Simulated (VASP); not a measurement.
# Si3Ge in VASP: notebook, part 2 of 2

VASP 6.6.1. Earlier steps stand in the parts before.

**5. Single point, PBE**

This run uses another cell than the first one, of 15.94 Å³/atom.

Contents of INCAR:

```
ALGO = Normal
EDIFF = 1E-6
ENCUT = 500
GGA = PE
GGA_COMPAT = F
ISIF = 2
ISMEAR = 0
LASPH = T
LCHARG = F
LREAL = F
LWAVE = F
NBANDS = 21
NELM = 120
PREC = Accurate
SIGMA = 0.2
```

Contents of KPOINTS:

```
k-points
0
Gamma
  5 5 5
```

Contents of POSCAR:

```
Si3Ge
1.0
    3.9950867084      0.0000000000      0.0000000000
    0.0000000000      3.9950867084      0.0000000000
    0.0000000000      0.0000000000      3.9950867084
Si Ge
3 1
Direct
    0.5000000000      0.0000000000      0.0000000000
    0.0000000000      0.5000000000      0.0000000000
    0.0000000000      0.0000000000      0.5000000000
    0.5000000000      0.5000000000      0.5000000000
```

Potentials or basis: VASP PAW PBE potentials, release 64 (Si, Ge_d).

Started as:

```bash
cat potpaw_PBE.64/Si/POTCAR potpaw_PBE.64/Ge_d/POTCAR > POTCAR
mpirun -np 1 vasp_std > vasp.out
```

OUTCAR:

```text
EDIFF = 1E-6
   ENCUT = 500
   GGA = PE
   ISIF = 2
   ISMEAR = 0
   LASPH = T
   LREAL = F
   NELM = 120
   PREC = Accurate

 ion  position               nearest neighbor table
   1  0.500  0.000  0.000-   2 2.82   3 2.82   4 2.82   3 2.82   4 2.82   2 2.82   4 2.82   4 2.82
                             2 2.82   3 2.82   3 2.82   2 2.82
   2  0.000  0.500  0.000-   1 2.82   3 2.82   4 2.82   3 2.82   4 2.82   1 2.82   3 2.82   3 2.82
                             1 2.82   4 2.82   4 2.82   1 2.82
   3  0.000  0.000  0.500-   1 2.82   2 2.82   4 2.82   1 2.82   2 2.82   2 2.82   4 2.82   2 2.82
                             1 2.82   4 2.82   1 2.82   4 2.82
   4  0.500  0.500  0.500-   1 2.82   2 2.82   3 2.82   1 2.82   2 2.82   1 2.82   3 2.82   1 2.82
                             2 2.82   3 2.82   2 2.82   3 2.82

  LATTYP: Found a simple cubic cell.
 ALAT       =     3.9950867084

  Lattice vectors:

 A1 = (   3.9950867084,   0.0000000000,   0.0000000000)
 A2 = (   0.0000000000,   3.9950867084,   0.0000000000)
 A3 = (   0.0000000000,   0.0000000000,   3.9950867084)

Analysis of symmetry for initial positions (statically):
=====================================================================
 Subroutine PRICEL returns:
 Original cell was already a primitive cell.

 Routine SETGRP: Setting up the symmetry group for a
 simple cubic supercell.

 Subroutine GETGRP returns: Found 48 space group operations
 (whereof 48 operations were pure point group operations)
 out of a pool of 48 trial point group operations.

The static configuration has the point symmetry O_h .

Analysis of symmetry for dynamics (positions and initial velocities):
=====================================================================
 Subroutine PRICEL returns:
 Original cell was already a primitive cell.

 Routine SETGRP: Setting up the symmetry group for a
 simple cubic supercell.

 Subroutine GETGRP returns: Found 48 space group operations
 (whereof 48 operations were pure point group operations)
 out of a pool of 48 trial point group operations.

The dynamic configuration has the point symmetry O_h .

 Subroutine INISYM returns: Found 48 space group operations
 (whereof 48 operations are pure point group operations),
 and found     1 'primitive' translations

----------------------------------------------------------------------------------------

                                     Primitive cell

  volume of cell :      63.7645

  direct lattice vectors                    reciprocal lattice vectors
     3.995086708  0.000000000  0.000000000     0.250307458  0.000000000  0.000000000
     0.000000000  3.995086708  0.000000000     0.000000000  0.250307458  0.000000000
     0.000000000  0.000000000  3.995086708     0.000000000  0.000000000  0.250307458

  length of vectors
     3.995086708  3.995086708  3.995086708     0.250307458  0.250307458  0.250307458

  position of ions in fractional coordinates (direct lattice)
     0.500000000  0.000000000  0.000000000
     0.000000000  0.500000000  0.000000000
     0.000000000  0.000000000  0.500000000
     0.500000000  0.500000000  0.500000000

  ion indices of the primitive-cell ions
   primitive index   ion index
                 1           1
                 2           2
                 3           3
                 4           4
[... 28 lines left out ...]
            Coordinates               Weight
  0.000000  0.000000  0.000000      1.000000
  0.200000  0.000000  0.000000      6.000000
  0.400000  0.000000  0.000000      6.000000
  0.200000  0.200000  0.000000     12.000000
  0.400000  0.200000  0.000000     24.000000
  0.400000  0.400000  0.000000     12.000000
  0.200000  0.200000  0.200000      8.000000
  0.400000  0.200000  0.200000     24.000000
  0.400000  0.400000  0.200000     24.000000
  0.400000  0.400000  0.400000      8.000000
   k-points           NKPTS =     10   k-points in BZ     NKDIM =     10   number of bands    NBANDS=     21
   number of dos      NEDOS =    301   number of ions     NIONS =      4
   total plane-waves  NPLWV =  27000
   dimension x,y,z NGX =    30 NGY =   30 NGZ =   30
   dimension x,y,z NGXF=    60 NGYF=   60 NGZF=   60
   ions per type =               3   1
   NGX,Y,Z   is equivalent  to a cutoff of  12.48, 12.48, 12.48 a.u.
   NGXF,Y,Z  is equivalent  to a cutoff of  24.97, 24.97, 24.97 a.u.
 SYSTEM =  unknown system
   PREC   = accura    normal or accurate (medium, high low for compatibility)
   ISTART =      0    job   : 0-new  1-cont  2-samecut
   ICHARG =      2    charge: 1-file 2-atom 10-const
   ISPIN  =      1    spin polarized calculation?
   LNONCOLLINEAR =      F non collinear calculations
   LSORBIT =      F    spin-orbit coupling
   LASPH  =      T    aspherical Exc in radial PAW
   ENCUT  =  500.0 eV  36.75 Ry    6.06 a.u.   7.28  7.28  7.28*2*pi/ulx,y,z
   NELM   =    120;   NELMIN=  2; NELMDL= -5     # of ELM steps
   EDIFF  = 0.1E-05   stopping-criterion for ELM
   LREAL  =      F    real-space projection
   EDIFFG = 0.1E-04   stopping-criterion for IOM
   NSW    =      0    number of steps for IOM
   IBRION =     -1    ionic relax: 0-MD 1-quasi-New 2-CG
   NFREE  =      0    steps in history (QN), initial steepest desc. (CG)
   ISIF   =      2    stress and relaxation
   ISYM   =      2    0-nonsym 1-usesym 2-fastsym
   POTIM  = 0.5000    time-step for ionic-motion
   TEBEG  =    0.0;   TEEND  =   0.0 temperature during run
   PSTRESS=    0.0 pullay stress
   NELECT =      26.0000    total number of electrons
   NUPDOWN=      -1.0000    fix difference up-down
   EMIN   =  10.00;   EMAX   =-10.00  energy-range for DOS
   EFERMI =   0.00;   METHOD = LEGACY
   ISMEAR =     0;   SIGMA  =   0.20  broadening in eV -4-tet -1-fermi 0-gaus
   EFERMI_NEDOS =   21; number of points for ismear=-14 and -15
   IALGO  =     38    algorithm
   IMIX   =      4    mixing-type and parameters
     AMIX     =   0.40;   BMIX     =  1.00
     AMIX_MAG =   1.60;   BMIX_MAG =  1.00
  volume/ion in A,a.u.               =      15.94       107.58
  Fermi-wavevector in a.u.,A,eV,Ry     =   1.213966  2.294062 20.051078  1.473713
  Thomas-Fermi vector in A             =   2.349401
   LORBIT       =      0    0 simple, 1 ext, 2 COOP (PROOUT), +10 PAW based schemes
   GGA     = PE    functional components
   LHFCALC =     F    Hartree Fock is set to
   AEXX    =    0.0000 exact exchange contribution
   IVDW    =     0    specifies the selected vdW correction
   LEPSILON=     F    determine dielectric tensor
   LRPA    =     F    only Hartree local field effects (RPA)
 non-spin polarized calculation
 Gauss-broadening in eV      SIGMA  =   0.20
  energy-cutoff  :      500.00
  volume of cell :       63.76
 maximum number of plane-waves:      1647
 NGX is ok and might be reduce to    30

 number of electron      25.9999986 magnetization

 Free energy of the ion-electron system (eV)
  ---------------------------------------------------
  ext. energy  EPLUGINS =         0.00000000
  ---------------------------------------------------
  free energy    TOTEN  =       -18.61519183 eV

  energy without entropy =      -18.57608104  energy(sigma->0) =      -18.59563643

 E-fermi :   8.8826     XC(G=0): -11.1475

 val. band max:        8.7959515035   @ k =   0.4000   0.4000   0.0000
 cond. band min:       8.8915274177   @ k =   0.2000   0.2000   0.2000
 fundamental gap:      0.0955759142
 Fermi energy:         8.8825647755

 k-point     1 :       0.0000    0.0000    0.0000
  band No.  band energies     occupation
      1     -15.8541      2.00000
      2     -15.8541      2.00000
      3     -15.8509      2.00000
      4     -15.8509      2.00000
      5     -15.8509      2.00000
      6      -4.9937      2.00000
[... 229 lines left out ...]
     20      16.7968      0.00000
     21      16.7968      0.00000

------------------------ aborting loop because EDIFF is reached ----------------------------------------

  FORCE on cell =-STRESS in cart. coord.  units (eV):
  Direction    XX          YY          ZZ          XY          YZ          ZX
  --------------------------------------------------------------------------------------
  -------------------------------------------------------------------------------------
  Total        0.2565581      0.2565581      0.2565581     -0.0000000     -0.0000000     -0.0000000
  in kB        6.4464076      6.4464076      6.4464076     -0.0000000     -0.0000000     -0.0000000
  external PRESSURE =       6.4464076 kB  Pullay stress =       0.0000000 kB

 VOLUME and BASIS-vectors are now :
 -----------------------------------------------------------------------------
  energy-cutoff  :      500.00
  volume of cell :       63.76
      direct lattice vectors                 reciprocal lattice vectors
     3.995086708  0.000000000  0.000000000     0.250307458  0.000000000  0.000000000
     0.000000000  3.995086708  0.000000000     0.000000000  0.250307458  0.000000000
     0.000000000  0.000000000  3.995086708     0.000000000  0.000000000  0.250307458

 POSITION                                       TOTAL-FORCE (eV/Angst)
 -----------------------------------------------------------------------------------
      1.99754      0.00000      0.00000         0.000000      0.000000      0.000000
      0.00000      1.99754      0.00000         0.000000      0.000000      0.000000
      0.00000      0.00000      1.99754         0.000000      0.000000      0.000000
      1.99754      1.99754      1.99754         0.000000      0.000000      0.000000
 -----------------------------------------------------------------------------------
    total drift:                                0.000000      0.000000      0.000000

  FREE ENERGIE OF THE ION-ELECTRON SYSTEM (eV)
  ---------------------------------------------------
  free  energy   TOTEN  =       -18.6151918251 eV

  energy  without entropy=      -18.5760810426  energy(sigma->0) =      -18.59563643
```

OSZICAR:

```text
N       E                     dE             d eps       ncg     rms          rms(c)
DAV:   1     0.158189221449E+03    0.15819E+03   -0.11840E+04   504   0.211E+03
DAV:   2     0.159441061383E+01   -0.15659E+03   -0.14992E+03   477   0.577E+02
DAV:   3    -0.181190744981E+02   -0.19713E+02   -0.19362E+02   513   0.953E+01
DAV:   4    -0.186787760513E+02   -0.55970E+00   -0.55726E+00   491   0.170E+01
DAV:   5    -0.186902370556E+02   -0.11461E-01   -0.11458E-01   545   0.279E+00    0.410E+00
DAV:   6    -0.186392149867E+02    0.51022E-01   -0.39745E-02   543   0.249E+00    0.230E+00
DAV:   7    -0.186157911031E+02    0.23424E-01   -0.35239E-02   585   0.143E+00    0.171E-01
DAV:   8    -0.186152243372E+02    0.56677E-03   -0.24440E-03   554   0.639E-01    0.112E-01
DAV:   9    -0.186151924855E+02    0.31852E-04   -0.19925E-04   532   0.102E-01    0.603E-02
DAV:  10    -0.186151925070E+02   -0.21510E-07   -0.12539E-05   495   0.217E-02    0.970E-03
DAV:  11    -0.186151918251E+02    0.68186E-06   -0.67489E-07   335   0.458E-03
   1 F= -.18615192E+02 E0= -.18595636E+02  d E =-.391108E-01
```

Run time: 21 s. Hardware: 1 thread of Intel Xeon 8481C, shared host; peak memory 0.16 GiB.

Results:

| Item | Value |
| --- | --- |
| Free energy | -18.6152 eV |
| Pressure | 0.6 GPa |
| Band gap on the k mesh | zero (bands 13 and 14 overlap by 3.65 eV) |

**6. The runs side by side**

| task | cell | gap on the mesh (eV) | pressure (GPa) |
| --- | --- | --- | --- |
| relaxation of cell and atoms | relaxed from a = 4.224, b = 4.224, c = 3.985 Å, 4 atoms | none | 0.0 |
| single point | a = 4.100, b = 4.100, c = 3.856 Å, 4 atoms | none | -0.5 |
| single point | a = 4.011 Å, 4 atoms | none | -0.3 |
| single point | a = 3.995 Å, 4 atoms | none | 0.6 |

Alike in all rows: level PBE; potentials or basis VASP PAW PBE potentials, release 64 (Si, Ge_d); no spin polarisation; k mesh 5 × 5 × 5; cutoff (eV) 500; smearing gaussian 0.2 eV.

Total energies depend on the potentials used, so only differences within one code and one set of settings carry meaning.

The gap in the log of VASP goes by the Fermi energy; the results here count the filled bands.